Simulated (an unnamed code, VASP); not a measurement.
# Two plane-wave programs on NaTi

```
Na Ti
1.0
     3.24666    0.00000    0.00000
     0.00000    3.24666    0.00000
     0.00000    0.00000    3.24666
Na Ti
1 1
Direct
  0.00000 0.00000 0.00000
  0.50000 0.50000 0.50000
```

Alike in both runs: task single point; functional r2SCAN; k mesh 6 × 6 × 6; occupations gaussian, width 0.0253 eV; no spin polarisation.

```csv
,VASP,unnamed code
version,VASP 6.6.1,unnamed code
potentials or method,"VASP PAW PBE potentials, release 64 (Na_pv, Ti_sv)",PAW plane waves
plane-wave cutoff (eV),550,500
valence electrons in the cell,19,21
```

```tsv
	VASP	unnamed code	unnamed code less VASP
gap on the k mesh at the Fermi level (eV)	none	none	-
pressure (GPa)	14.7	14.7	+0.02
```

VASP's potentials were made for PBE, not for r2SCAN. A gap of «none» marks a metal or a gap that the smearing closes. VASP's potentials hold 19 valence electrons a cell and the unnamed code's 21, so a difference there can come from the potentials and not from the codes.
